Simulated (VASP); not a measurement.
# ZrS2 in VASP: single point with LDA

Aim: the single point of ZrS2 with LDA.

Everything below comes from runs of VASP 6.6.1. Logs are shortened: lines on timing, memory, paths and dates and some standing lists are left out, and cuts for length are marked.

**1. The cell of the first run**

The cell holds a slab with vacuum, 3 atoms: a = 3.612 Å, b = 3.612 Å, c = 23.860 Å, α = 90.00°, β = 90.00°, γ = 120.00°.

**2. Single point, LDA**

Contents of INCAR:

```
ALGO = Normal
DIPOL = 0.5 0.5 0.622
EDIFF = 1E-6
ENCUT = 400
GGA = CA
GGA_COMPAT = F
IDIPOL = 3
ISIF = 2
ISMEAR = 0
LASPH = T
LCHARG = F
LDIPOL = T
LREAL = F
LWAVE = F
NBANDS = 19
NELM = 120
NELMDL = -8
PREC = Accurate
SIGMA = 0.04
```

Contents of KPOINTS:

```
k-points
0
Gamma
  12 12 1
```

Contents of POSCAR:

```
ZrS2
1.0
    3.6115443769      0.0000000000      0.0000000000
   -1.8057721885      3.1276891773      0.0000000000
    0.0000000000      0.0000000000     23.8600000000
S Zr
2 1
Direct
    0.0000000000      0.0000000000      0.5620189078
    0.3333333333      0.6666666667      0.6827202281
    0.6666666667      0.3333333333      0.6225222921
```

Potentials or basis: VASP PAW LDA potentials, release 64 (S, Zr_sv).

Command:

```console
$ cat potpaw_LDA.64/S/POTCAR potpaw_LDA.64/Zr_sv/POTCAR > POTCAR
$ mpirun -np 1 vasp_std > vasp.out
```

OUTCAR:

```text
EDIFF = 1E-6
   ENCUT = 400
   GGA = CA
   ISIF = 2
   ISMEAR = 0
   LASPH = T
   LREAL = F
   NELM = 120
   NELMDL = -8
   PREC = Accurate

 ion  position               nearest neighbor table
   1  0.000  0.000  0.562-   3 2.54   3 2.54   3 2.54
   2  0.333  0.667  0.683-   3 2.53   3 2.53   3 2.53
   3  0.667  0.333  0.623-   2 2.53   2 2.53   2 2.53   1 2.54   1 2.54   1 2.54

  LATTYP: Found a hexagonal cell.
 ALAT       =     3.6115443769
 C/A-ratio  =     6.6065919479

  Lattice vectors:

 A1 = (   3.6115443769,   0.0000000000,   0.0000000000)
 A2 = (  -1.8057721885,   3.1276891773,   0.0000000000)
 A3 = (   0.0000000000,   0.0000000000,  23.8600000000)

Analysis of symmetry for initial positions (statically):
=====================================================================
 Subroutine PRICEL returns:
 Original cell was already a primitive cell.

 Routine SETGRP: Setting up the symmetry group for a
 hexagonal supercell.

 Subroutine GETGRP returns: Found  6 space group operations
 (whereof  6 operations were pure point group operations)
 out of a pool of 24 trial point group operations.

The static configuration has the point symmetry C_3v.

Analysis of symmetry for dynamics (positions and initial velocities):
=====================================================================
 Subroutine PRICEL returns:
 Original cell was already a primitive cell.

 Routine SETGRP: Setting up the symmetry group for a
 hexagonal supercell.

 Subroutine GETGRP returns: Found  6 space group operations
 (whereof  6 operations were pure point group operations)
 out of a pool of 24 trial point group operations.

The dynamic configuration has the point symmetry C_3v.

 Subroutine INISYM returns: Found  6 space group operations
 (whereof  6 operations are pure point group operations),
 and found     1 'primitive' translations

----------------------------------------------------------------------------------------

                                     Primitive cell

  volume of cell :     269.5175

  direct lattice vectors                    reciprocal lattice vectors
     3.611544377  0.000000000  0.000000000     0.276889855  0.159862433  0.000000000
    -1.805772188  3.127689177  0.000000000     0.000000000  0.319724865  0.000000000
     0.000000000  0.000000000 23.860000000     0.000000000  0.000000000  0.041911148

  length of vectors
     3.611544377  3.611544377 23.860000000     0.319724865  0.319724865  0.041911148

  position of ions in fractional coordinates (direct lattice)
     0.000000000  0.000000000  0.562018908
     0.333333333  0.666666667  0.682720228
     0.666666667  0.333333333  0.622522292

  ion indices of the primitive-cell ions
   primitive index   ion index
                 1           1
                 2           2
                 3           3

----------------------------------------------------------------------------------------

 KPOINTS: k-points

Automatic generation of k-mesh.
 Grid dimensions read from file:
 generate k-points for:   12   12    1

 Generating k-lattice:

  Cartesian coordinates                     Fractional coordinates (reciprocal lattice)
     0.023074155  0.013321869  0.000000000     0.083333333 -0.000000000  0.000000000
     0.000000000  0.026643739  0.000000000     0.000000000  0.083333333  0.000000000
     0.000000000  0.000000000  0.041911148     0.000000000  0.000000000  1.000000000

  Length of vectors
     0.026643739  0.026643739  0.041911148

  Shift w.r.t. Gamma in fractional coordinates (k-lattice)
     0.000000000  0.000000000  0.000000000

 Subroutine IBZKPT returns following result:
 ===========================================

 Found     19 irreducible k-points:

 Following reciprocal coordinates:
            Coordinates               Weight
  0.000000  0.000000  0.000000      1.000000
  0.083333  0.000000  0.000000      6.000000
  0.166667  0.000000  0.000000      6.000000
  0.250000  0.000000  0.000000      6.000000
  0.333333  0.000000  0.000000      6.000000
  0.416667 -0.000000  0.000000      6.000000
[... 11 lines left out ...]
  0.333333  0.250000  0.000000     12.000000
  0.333333  0.333333  0.000000      2.000000
   k-points           NKPTS =     19   k-points in BZ     NKDIM =     19   number of bands    NBANDS=     19
   number of dos      NEDOS =    301   number of ions     NIONS =      3
   total plane-waves  NPLWV =  92160
   dimension x,y,z NGX =    24 NGY =   24 NGZ =  160
   dimension x,y,z NGXF=    48 NGYF=   48 NGZF=  320
   ions per type =               2   1
   NGX,Y,Z   is equivalent  to a cutoff of  11.05, 11.05, 11.15 a.u.
   NGXF,Y,Z  is equivalent  to a cutoff of  22.10, 22.10, 22.30 a.u.
 SYSTEM =  unknown system
   PREC   = accura    normal or accurate (medium, high low for compatibility)
   ISTART =      0    job   : 0-new  1-cont  2-samecut
   ICHARG =      2    charge: 1-file 2-atom 10-const
   ISPIN  =      1    spin polarized calculation?
   LNONCOLLINEAR =      F non collinear calculations
   LSORBIT =      F    spin-orbit coupling
   LASPH  =      T    aspherical Exc in radial PAW
   ENCUT  =  400.0 eV  29.40 Ry    5.42 a.u.   5.89  5.89 38.91*2*pi/ulx,y,z
   NELM   =    120;   NELMIN=  2; NELMDL= -8     # of ELM steps
   EDIFF  = 0.1E-05   stopping-criterion for ELM
   LREAL  =      F    real-space projection
   EDIFFG = 0.1E-04   stopping-criterion for IOM
   NSW    =      0    number of steps for IOM
   IBRION =     -1    ionic relax: 0-MD 1-quasi-New 2-CG
   NFREE  =      0    steps in history (QN), initial steepest desc. (CG)
   ISIF   =      2    stress and relaxation
   ISYM   =      2    0-nonsym 1-usesym 2-fastsym
   POTIM  = 0.5000    time-step for ionic-motion
   TEBEG  =    0.0;   TEEND  =   0.0 temperature during run
   PSTRESS=    0.0 pullay stress
   NELECT =      24.0000    total number of electrons
   NUPDOWN=      -1.0000    fix difference up-down
   EMIN   =  10.00;   EMAX   =-10.00  energy-range for DOS
   EFERMI =   0.00;   METHOD = LEGACY
   ISMEAR =     0;   SIGMA  =   0.04  broadening in eV -4-tet -1-fermi 0-gaus
   EFERMI_NEDOS =   21; number of points for ismear=-14 and -15
   IALGO  =     38    algorithm
   IMIX   =      4    mixing-type and parameters
     AMIX     =   0.40;   BMIX     =  1.00
     AMIX_MAG =   1.60;   BMIX_MAG =  1.00
  volume/ion in A,a.u.               =      89.84       606.26
  Fermi-wavevector in a.u.,A,eV,Ry     =   0.731054  1.381492  7.271501  0.534440
  Thomas-Fermi vector in A             =   1.823176
   LORBIT       =      0    0 simple, 1 ext, 2 COOP (PROOUT), +10 PAW based schemes
   GGA     = CA    functional components
   LHFCALC =     F    Hartree Fock is set to
   AEXX    =    0.0000 exact exchange contribution
   IVDW    =     0    specifies the selected vdW correction
   LEPSILON=     F    determine dielectric tensor
   LRPA    =     F    only Hartree local field effects (RPA)
 non-spin polarized calculation
 Gauss-broadening in eV      SIGMA  =   0.04
  energy-cutoff  :      400.00
  volume of cell :      269.52
 maximum number of plane-waves:      4924
 NGX is ok and might be reduce to    24
   NGX = 11   NGY = 11   NGZ = 77

 number of electron      24.0000003 magnetization

 dipolmoment           0.000000      0.000000     -0.001449 electrons x Angstroem

 Free energy of the ion-electron system (eV)
  ---------------------------------------------------
  ext. energy  EPLUGINS =         0.00000000
  ---------------------------------------------------
  free energy    TOTEN  =       -23.24827885 eV

  energy without entropy =      -23.24827885  energy(sigma->0) =      -23.24827885

 E-fermi :  -3.4886     XC(G=0):  -2.8644

 val. band max:       -3.7526541517   @ k =   0.0000   0.0000   0.0000
 cond. band min:      -2.7803666951   @ k =   0.5000   0.0000   0.0000
 fundamental gap:      0.9722874567
 Fermi energy:        -3.4885608607

 k-point     1 :       0.0000    0.0000    0.0000
  band No.  band energies     occupation
      1     -52.2290      2.00000
      2     -30.4883      2.00000
      3     -30.3096      2.00000
      4     -30.3096      2.00000
      5     -16.3031      2.00000
      6     -15.0478      2.00000
[... 11 lines left out ...]
     18       1.7867      0.00000
     19       2.2447      0.00000

 k-point     2 :       0.0833    0.0000    0.0000
  band No.  band energies     occupation
      1     -52.2273      2.00000
      2     -30.4834      2.00000
      3     -30.3319      2.00000
      4     -30.3143      2.00000
      5     -16.2245      2.00000
      6     -15.0604      2.00000
[... 11 lines left out ...]
     18       2.0119      0.00000
     19       2.4621      0.00000

 k-point     3 :       0.1667    0.0000    0.0000
  band No.  band energies     occupation
      1     -52.2228      2.00000
      2     -30.4703      2.00000
      3     -30.3922      2.00000
      4     -30.3272      2.00000
      5     -16.0062      2.00000
      6     -15.0929      2.00000
[... 11 lines left out ...]
     18       2.5290      0.00000
     19       2.8791      0.00000

 k-point     4 :       0.2500    0.0000    0.0000
  band No.  band energies     occupation
      1     -52.2166      2.00000
      2     -30.4755      2.00000
      3     -30.4499      2.00000
      4     -30.3447      2.00000
      5     -15.7068      2.00000
      6     -15.1219      2.00000
[... 297 lines left out ...]
     18       4.2741      0.00000
     19       4.4140      0.00000

 k-point    18 :       0.3333    0.2500    0.0000
  band No.  band energies     occupation
      1     -52.2018      2.00000
      2     -30.5719      2.00000
      3     -30.4775      2.00000
      4     -30.4082      2.00000
      5     -15.1394      2.00000
      6     -14.9551      2.00000
[... 11 lines left out ...]
     18       4.3823      0.00000
     19       4.7248      0.00000

 k-point    19 :       0.3333    0.3333    0.0000
  band No.  band energies     occupation
      1     -52.2010      2.00000
      2     -30.5317      2.00000
      3     -30.5309      2.00000
      4     -30.4060      2.00000
      5     -15.0384      2.00000
      6     -15.0135      2.00000
[... 11 lines left out ...]
     18       4.8459      0.00000
     19       5.1943      0.00000

------------------------ aborting loop because EDIFF is reached ----------------------------------------

 vacuum level on the upper side and lower side of the slab       (xc-potential included)        -0.022         0.001

  FORCE on cell =-STRESS in cart. coord.  units (eV):
  Direction    XX          YY          ZZ          XY          YZ          ZX
  --------------------------------------------------------------------------------------
  -------------------------------------------------------------------------------------
  Total       -0.1335486     -0.1335486     -0.0463527      0.0000000     -0.0000000     -0.0000000
  in kB       -0.7938949     -0.7938949     -0.2755487      0.0000000     -0.0000000     -0.0000000
  external PRESSURE =      -0.6211129 kB  Pullay stress =       0.0000000 kB

 VOLUME and BASIS-vectors are now :
 -----------------------------------------------------------------------------
  energy-cutoff  :      400.00
  volume of cell :      269.52
      direct lattice vectors                 reciprocal lattice vectors
     3.611544377  0.000000000  0.000000000     0.276889855  0.159862433  0.000000000
    -1.805772188  3.127689177  0.000000000     0.000000000  0.319724865  0.000000000
     0.000000000  0.000000000 23.860000000     0.000000000  0.000000000  0.041911148

 POSITION                                       TOTAL-FORCE (eV/Angst)
 -----------------------------------------------------------------------------------
      0.00000      0.00000     13.40977         0.000000     -0.000000      0.031053
     -0.00000      2.08513     16.28970         0.000000     -0.000000      0.028974
      1.80577      1.04256     14.85338        -0.000000      0.000000     -0.060028
 -----------------------------------------------------------------------------------
    total drift:                               -0.000000      0.000000      0.000284

  FREE ENERGIE OF THE ION-ELECTRON SYSTEM (eV)
  ---------------------------------------------------
  free  energy   TOTEN  =       -23.2482788490 eV

  energy  without entropy=      -23.2482788490  energy(sigma->0) =      -23.24827885

 vacuum level on the upper side and lower side of the slab         2.662         2.685
```

Run time: 1.9 min. Hardware: 1 thread of Intel Xeon (Emerald Rapids), shared host; peak memory 0.26 GiB.

Results:

| Item | Value |
| --- | --- |
| Free energy | -23.2483 eV |
| Largest force | 0.060 eV/Å |
| Band gap on the k mesh | 0.97 eV (least direct gap 1.56 eV) |

Forces in eV/Å, atoms in the order of the input:
```
S    0.000  0.000  0.031
S    0.000  0.000  0.029
Zr   0.000  0.000 -0.060
```
